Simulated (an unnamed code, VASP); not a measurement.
## Ge3MoRu in VASP and in the unnamed code

```
Ge Mo Ru
1.0
     4.83025    0.00000    0.00000
     0.00000    4.83025    0.00000
     0.00000    0.00000    4.83025
Ge Mo Ru
3 1 1
Cartesian
  0.0000 2.4151 2.4151
  2.4151 0.0000 2.4151
  2.4151 2.4151 0.0000
  2.4151 2.4151 2.4151
  0.0000 0.0000 0.0000
```

Change from the starting cell: species swapped into the AlCo3C type (Pm-3m, No. 221).

Alike in both runs: functional PBE; k mesh 8 × 8 × 8; occupations gaussian, width 0.1 eV; collinear spin.

The unnamed code relaxed the structure, and its values are those at the end. VASP's run is a single point on that final structure, the one shown.

```csv
,VASP,unnamed code
version,VASP 6.6.1,unnamed code
potentials or method,"VASP PAW PBE potentials, release 64 (Ge_d, Mo_sv, Ru_pv)","scalar-relativistic, plane waves, PAW"
plane-wave cutoff (eV),500,420
valence electrons in the cell,70,72
```

```csv
,VASP,unnamed code,unnamed code less VASP
gap on the k mesh at the Fermi level (eV),none,none,-
pressure (GPa),0.0,0.0,-0.05
net moment per atom (μB),0.58,0.58,+0.001
size of the moment on the site where the two differ most (μB),2.27,2.41,+0.140
```

Site moments also hang on the region over which each program counts them. A gap of «none» marks a metal or a gap that the smearing closes. VASP's potentials hold 70 valence electrons a cell and the unnamed code's 72, so a difference there can come from the potentials and not from the codes.

How long it took:

- unnamed code: 92 s of wall time on 1 thread of an Arm Neoverse V2, started by `dft run input.yaml --threads 1 --pin off --max-ram 2560MiB --backend cpu --events-out ev --progress --plain --runs-dir out`.

Each run was timed once on a host shared with other jobs, which can slow it. The unnamed code's time covers its whole relaxation, of 4 steps. The unnamed code was a development build. These times show the scale of the cost.
